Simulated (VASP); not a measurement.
Here is a VASP 6.6.1 calculation.

File INCAR:

```
PREC = Accurate ; ENCUT = 500
EDIFF = 1E-6 ; ISMEAR = 0
SIGMA = 0.2 ; LREAL = F
LASPH = T ; NELM = 120
ALGO = Normal ; ISIF = 2
LWAVE = F ; LCHARG = F
GGA = PE ; NBANDS = 42
GGA_COMPAT = F
```

KPOINTS

```
Automatic mesh
0
Gamma
  5 5 3
```

POSCAR

```
TiRu4
1.0
    4.2889512187      0.0000000033      0.0000000000
   -2.1444756122      3.7143407094      0.0000000000
    0.0000000000      0.0000000000      5.2194213132
Ti Ru
1 4
Direct
    0.0000000000      0.0000000000      0.5000000000
    0.3333333333      0.6666666667      0.2199515524
    0.6666666667      0.3333333333      0.2199515524
    0.6666666667      0.3333333333      0.7800484476
    0.3333333333      0.6666666667      0.7800484476
```

Potentials or basis: VASP PAW PBE potentials, release 64 (Ti_sv, Ru_pv).

The run is started by

```sh
$ cat potpaw_PBE.64/Ti_sv/POTCAR potpaw_PBE.64/Ru_pv/POTCAR > POTCAR
$ mpirun -np 1 vasp_std > vasp.out
```

Problem. Predict the pressure.

Solution. 0.5 GPa.

Problem. Predict the largest force.

Solution. 0.086 eV/Å.

Problem. Estimate the band gap on the k mesh.

Solution. Zero (bands 34 and 35 overlap by 2.10 eV).

Stress tensor (GPa, compression positive):
```
0.36 0.00 0.00
0.00 0.36 0.00
0.00 0.00 0.84
```

Caveat: the k points lie up to 0.40 Å⁻¹ apart, too coarse for converged energies and pressures of a metal.

Time and hardware: the PBE single point behind this (5 atoms in its input) took 28 s (wall time) on one MPI rank of Intel Xeon (Emerald Rapids). The host was shared with other jobs.
